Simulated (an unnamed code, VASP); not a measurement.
# BaS in VASP and in the unnamed code

```
Ba S
1.0
     0.00000    3.31939    3.21180
     3.31939    0.00000    3.21180
     3.31939    3.31939    0.00000
Ba S
1 1
Direct
  0.00000 0.00000 0.00000
  0.50000 0.50000 0.50000
```

Change from the starting cell: biaxial_xy strain +3.4%.

Alike in both runs: task single point; functional r2SCAN; k mesh 8 × 8 × 8; no spin polarisation.

|  | VASP | unnamed code |
| --- | --- | --- |
| version | VASP 6.6.1 | unnamed code |
| potentials or method | VASP PAW PBE potentials, release 64 (Ba_sv, S) | plane waves, PAW |
| plane-wave cutoff (eV) | 520 | 500 |
| occupations | gaussian, width 0.01 eV | fixed |
| valence electrons in the cell | 16 | 16 |

```csv
,VASP,unnamed code,unnamed code less VASP
gap on the k mesh at the Fermi level (eV),2.50,2.58,+0.079
pressure (GPa),-2.0,-2.4,-0.44
"traceless stress, the component that is largest in VASP (GPa)",1.46,1.32,-0.136
```

VASP's potentials were made for PBE, not for r2SCAN.

Spin-orbit coupling is off throughout.

How long it took:

|  | VASP | unnamed code |
| --- | --- | --- |
| wall time | not given | 3.5 s |
| run on | 1 core | 4 threads |
| processor | Intel Xeon Platinum 8259CL (Skylake/Cascade Lake) | not recorded |
| launch command | `mpirun -np 1 vasp_std > vasp.out` | `dft run input.yaml --threads 4 --pin off --max-ram 3686MiB --backend cpu --events-out ev --progress --plain --runs-dir out` |

Each time is that of a single run on a shared host, so it is rough. A time includes anything else that the run computed. The unnamed code was a development build. These times show the scale of the cost.
